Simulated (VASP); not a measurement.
Write the native input for VASP 6.6.1 that does the following.

```yaml
Task: single point
Functional: PBE
Potentials_or_basis: VASP PAW PBE potentials, release 64 (Na_pv, Cl, Mg)
Cutoff: 520 eV
k_mesh: 3 × 3 × 3
Occupations: fermi-dirac, width 0.0991 eV
Spin: no spin polarisation
Dipole_correction: no
Further_INCAR_settings: ALGO = Normal; EDIFF = 1e-06; NBANDS = 61
```

The structure of NaMg5Cl11 lies in POSCAR:

```
NaMg5Cl11
1.0
    7.3358240000     -0.1022000000     -0.1754900000
   -0.1022000000      7.4901820000     -0.1860490000
   -0.1754900000     -0.1860490000      8.0546370000
Na Cl Mg
1 11 5
Direct
    0.6498116791      0.9827431594      0.7279942562
    0.6788562544      0.3119851550      0.7711416571
    0.9563567557      0.4616832928      0.1078976290
    0.4335389493      0.1892678966      0.2026826346
    0.8517086077      0.1050375296      0.4512065049
    0.8802030991      0.7342791719      0.7233634646
    0.2033439397      0.3227153271      0.5655860694
    0.6687680900      0.8677423338      0.1534003257
    0.6175088722      0.5685581714      0.4533921623
    0.1894636814      0.7952475143      0.2781686470
    0.0573345901      0.0434338156      0.9693120754
    0.3553306714      0.7650977343      0.8427159184
    0.8884803404      0.4001907513      0.5964342275
    0.3713998891      0.9010676836      0.0664975809
    0.9264483768      0.7500172650      0.0007991386
    0.8408613203      0.1448398563      0.1658020227
    0.3683058700      0.4282097589      0.3723876465
```

These files were run (other wordings do the same):

INCAR

```
  ALGO = Normal
  EDIFF = 1E-6
  ENCUT = 520
  GGA = PE
  GGA_COMPAT = False
  ISIF = 2
  ISMEAR = -1
  LASPH = True
  LCHARG = True
  LELF = True
  LREAL = False
  LVHAR = True
  LWAVE = False
  NBANDS = 61
  NELM = 120
  PREC = Accurate
  SIGMA = 0.0991
```

KPOINTS

```
k-points
0
Gamma
  3 3 3
```

Potentials or basis: VASP PAW PBE potentials, release 64 (Na_pv, Cl, Mg).

Launch:

```bash
$ cat potpaw_PBE.64/Na_pv/POTCAR potpaw_PBE.64/Cl/POTCAR potpaw_PBE.64/Mg/POTCAR > POTCAR
$ mpirun -np 1 vasp_std > vasp.out
```

It gave:

| Quantity | Value |
| --- | --- |
| Pressure | 4.5 GPa |
| Largest force | 3.761 eV/Å |
| Band gap on the k mesh | 4.03 eV |

Caveat: the atoms stand as in a frame of molecular dynamics.

It took 11 min on 1 thread of Oxide Virtual Turin-like Processor, with other jobs on the host, peak memory 0.56 GiB.
